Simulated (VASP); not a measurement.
PbS:

```
Pb S
1.0
     0.00000    3.00451    3.00451
     3.00451    0.00000    3.00451
     3.00451    3.00451    0.00000
Pb S
1 1
Cartesian
  0.0000 0.0000 0.0000
  3.0045 3.0045 3.0045
```

- Program: VASP 6.6.1
- Task: relaxation of cell and atoms
- Functional: LDA
- Potentials or basis: VASP PAW LDA potentials, release 64 (Pb_d, S)
- Cutoff: 500 eV
- k mesh: 10 × 10 × 10
- Occupations: gaussian, width 0.02 eV
- Spin: no spin polarisation

At the start: pressure -4.5 GPa; volume 27.12 Å³/atom.

Q: Where does the relaxation end?

A: Over 3 steps the energy falls by 31.7 meV/atom and the volume is 24.99 Å³/atom (-7.9 %); space group Fm-3m (No. 225, to 0.1 Å) before and after.

Step by step:
```csv
step,energy change (eV),largest force (eV/Å),pressure (GPa),volume (Å³)
1,0.0000,0.0000,-4.46,54.24
2,-0.0547,0.0000,1.96,48.53
3,-0.0633,0.0000,0.03,49.97
```

Final structure:
```xyz
2
Lattice="0.0000 2.9234 2.9234 2.9234 0.0000 2.9234 2.9234 2.9234 0.0000" Properties=species:S:1:pos:R:3 pbc="T T T"
Pb    0.0000    0.0000    0.0000
S     2.9234    2.9234    2.9234
```

Run time: the LDA cell relaxation behind this (2 atoms in its input) took 40 s of wall time on one MPI rank of Intel Xeon 8481C. The command was `mpirun -np 1 vasp_std > vasp.out`. The host was shared with other jobs.
